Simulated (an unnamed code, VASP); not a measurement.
Two plane-wave programs on SnO2

INCAR

```
ALGO     = Normal         # electronic algorithm
EDIFF    = 1E-7           # SCF threshold, eV
ENCUT    = 520            # plane-wave cutoff, eV
GGA      = PE             # functional
ISIF     = 2              # what is computed and relaxed
ISMEAR   = 0              # smearing method
LASPH    = T              # aspherical terms in the spheres
LCHARG   = T              # write CHGCAR
LELF     = T              # ELF
LREAL    = F              # projectors in reciprocal space
LVHAR    = T            
LWAVE    = F              # write WAVECAR
NBANDS   = 35             # bands
NELM     = 60             # most SCF steps
PREC     = Accurate       # precision mode
SIGMA    = 0.05           # smearing width, eV
```

The input KPOINTS:

```
k-points
0
Gamma
  6 6 8
```

POSCAR

```
SnO2
1.0
    4.7774634334      0.0000000000      0.0000000000
    0.0000000000      4.7774769549      0.0000000000
    0.0000000000      0.0000000000      3.3064824423
Sn O
2 4
Direct
    0.5000000000      0.5000000000      0.5000000000
    0.0000000000      0.0000000000      0.0000000000
    0.3212190046      0.3212768970      0.0000000000
    0.8212190046      0.1787231030      0.5000000000
    0.1787809954      0.8212768970      0.5000000000
    0.6787809954      0.6787231030      0.0000000000
```

Input for the unnamed code:

```yaml
crystal:
  lattice:
    - [4.7774634334, 0.0, 0.0]
    - [0.0, 4.7774769549, 0.0]
    - [0.0, 0.0, 3.3064824423]
  atoms:
    - { symbol: Sn, position: [0.5, 0.5, 0.5] }
    - { symbol: Sn, position: [0.0, 0.0, 0.0] }
    - { symbol: O, position: [0.3212190046, 0.321276897, 0.0] }
    - { symbol: O, position: [0.8212190046, 0.178723103, 0.5] }
    - { symbol: O, position: [0.1787809954, 0.821276897, 0.5] }
    - { symbol: O, position: [0.6787809954, 0.678723103, 0.0] }
basis:
  ecutwfc: 520.0
kpoints:
  mp_grid: { grid: [6, 6, 8] }
hamiltonian:
  xc: pbe
  pseudopotentials: { kind: paw, paw: { folder: soft_1 } }
scf:
  occupations: { method: gaussian, width: 0.05 }
output:
  forces: true
  stress: true
  eigenvalues: true
```

Alike in both runs: task single point; functional PBE; k mesh 6 × 6 × 8; occupations gaussian, width 0.05 eV; no spin polarisation.

|  | VASP | unnamed code |
| --- | --- | --- |
| version | VASP 6.6.1 | unnamed code |
| potentials or method | VASP PAW PBE potentials, release 64 (Sn_d, O) | scalar-relativistic, plane waves, PAW |
| plane-wave cutoff (eV) | 520 | 520 |
| valence electrons in the cell | 52 | 52 |

```csv
,VASP,unnamed code,unnamed code less VASP
gap on the k mesh at the Fermi level (eV),0.75,0.77,+0.013
least direct gap on the mesh (eV),0.75,0.77,+0.013
pressure (GPa),3.8,3.1,-0.64
"traceless stress, the component that is largest in VASP (GPa)",-1.71,-2.16,-0.450
rms of the force components (eV/Å),1.035,1.016,-0.0190
```

Atom by atom the forces differ by 0.019 eV/Å (rms over components).

Time and hardware:

- unnamed code: 2.5 s of wall time on 2 threads of an AMD EPYC 9R45 (Zen 5), started by `dft run input.yaml --threads 2 --pin off --max-ram 4096MiB --backend cpu --events-out ev --progress --plain --runs-dir out`.

Each time is that of a single run on a shared host, so it is rough. A run may also have computed things that aren't shown. The unnamed code was a development build. These times show the scale of the cost.
